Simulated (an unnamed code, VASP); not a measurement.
**One calculation of NiO, two programs**

```
Ni O
1.0
    -1.47585   -0.85208   -2.40567
     1.47585    0.85208   -4.81134
     1.47585   -2.55624    0.00000
Ni O
2 2
Cartesian
  0.0000 0.0000 0.0000
  1.4758 -0.8521 -2.4057
  0.0000 -1.7042 -1.2028
  0.0000 0.0000 -3.6085
```

Change from the starting cell: moments ++ scaled by 1.4, plain SCF.

Alike in both runs: task single point; functional PBE; k mesh 9 × 5 × 7; occupations gaussian, width 0.05 eV; collinear spin; Hubbard terms Ni d U = 6.2 eV.

|  | VASP | unnamed code |
| --- | --- | --- |
| version | VASP 6.6.1 | unnamed code |
| potentials or method | VASP PAW PBE potentials, release 64 (Ni, O) | PAW, plane waves, scalar-relativistic |
| plane-wave cutoff (eV) | 520 | 420 |
| valence electrons in the cell | 32 | 48 |

```tsv
	VASP	unnamed code	unnamed code less VASP
pressure (GPa)	3.4	14.3	+10.93
traceless stress, the component that is largest in VASP (GPa)	0.23	0.21	-0.020
net moment per atom (μB)	1.00	1.00	0.000
size of the moment on the site where the two differ most (μB)	1.82	1.72	-0.104
```

Site moments also hang on the region over which each program counts them. The programs project onto different local orbitals, so the same U acts differently, and such runs can settle in different states. VASP's potentials hold 32 valence electrons a cell and the unnamed code's 48, so a difference there can come from the potentials and not from the codes.
